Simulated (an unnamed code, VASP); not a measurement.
**One calculation of TeAs2, two programs**

The input INCAR:

```
ALGO = Normal
EDIFF = 1E-6
ENCUT = 520
GGA = PS
ISIF = 2
ISMEAR = 0
LASPH = True
LCHARG = False
LREAL = False
LWAVE = False
NBANDS = 25
NELM = 80
PREC = Accurate
SIGMA = 0.1
```

Contents of KPOINTS:

```
k-points
0
Gamma
  4 4 4
```

POSCAR

```
TeAs2
1.0
   -3.5564540000      3.5564540000      2.9405160000
    3.5564540000     -3.5564540000      2.9405160000
    3.5564540000      3.5564540000     -2.9405160000
Te As
2 4
Direct
    0.0000000000      3.5565000000      1.4703000000
    0.0000000000      0.0000000000      0.0000000000
    1.7782000000      0.0000000000      2.2054000000
    1.7782000000      3.5565000000     -0.7351000000
    3.5565000000      1.7782000000      0.7351000000
    0.0000000000      1.7782000000      3.6756000000
```

Input for the unnamed code:

```yaml
crystal:
  lattice:
    - [-3.556454, 3.556454, 2.940516]
    - [3.556454, -3.556454, 2.940516]
    - [3.556454, 3.556454, -2.940516]
  atoms:
    - { symbol: Te, position: [0.0, 3.5565, 1.4703] }
    - { symbol: Te, position: [0.0, 0.0, 0.0] }
    - { symbol: As, position: [1.7782, 0.0, 2.2054] }
    - { symbol: As, position: [1.7782, 3.5565, -0.7351] }
    - { symbol: As, position: [3.5565, 1.7782, 0.7351] }
    - { symbol: As, position: [0.0, 1.7782, 3.6756] }
basis:
  ecutwfc: 420
kpoints:
  mp_grid: { grid: [4, 4, 4] }
hamiltonian:
  xc: pbesol
scf:
  occupations: { method: gaussian, width: 0.1 }
  max_iter: 82
output:
  forces: true
  stress: true
  eigenvalues: true
```

Alike in both runs: task single point; functional PBEsol; k mesh 4 × 4 × 4; occupations gaussian, width 0.1 eV; no spin polarisation.

```csv
,VASP,unnamed code
version,VASP 6.6.1,unnamed code
potentials or method,"VASP PAW PBE potentials, release 64 (Te, As), cutoff 520 eV","scalar-relativistic, plane waves, PAW"
valence electrons in the cell,32,92
```

VASP gave:

- gap on the k mesh at the Fermi level (eV): none
- rms of the force components (eV/Å): 50.043

Which values does the unnamed code return?

gap on the k mesh at the Fermi level (eV): none; rms of the force components (eV/Å): 46.190.

VASP's potentials were made for PBE, not for PBEsol. Atom by atom the forces differ by 3.932 eV/Å (rms over components). A gap of «none» marks a metal or a gap that the smearing closes. The functional is the same, so the differences come from potentials, cutoffs and numerics. VASP's potentials hold 32 valence electrons a cell and the unnamed code's 92, so a difference there can come from the potentials and not from the codes.

Spin-orbit coupling is off throughout.

Time and hardware:

|  | unnamed code | VASP |
| --- | --- | --- |
| wall time | 21 s | not given |
| run on | 1 thread | 1 core |
| processor | virtual AMD Turin (Zen 5) | Intel Xeon Platinum 8124M (Skylake/Cascade Lake) |
| launch command | `dft run input.yaml --threads 1 --pin off --max-ram 2560MiB --backend cpu --events-out ev --progress --plain --runs-dir out` | `mpirun -np 1 vasp_std > vasp.out` |

Each time is that of a single run on a shared host, so it is rough. A time includes anything else that the run computed. The unnamed code was a development build. These times show the scale of the cost.
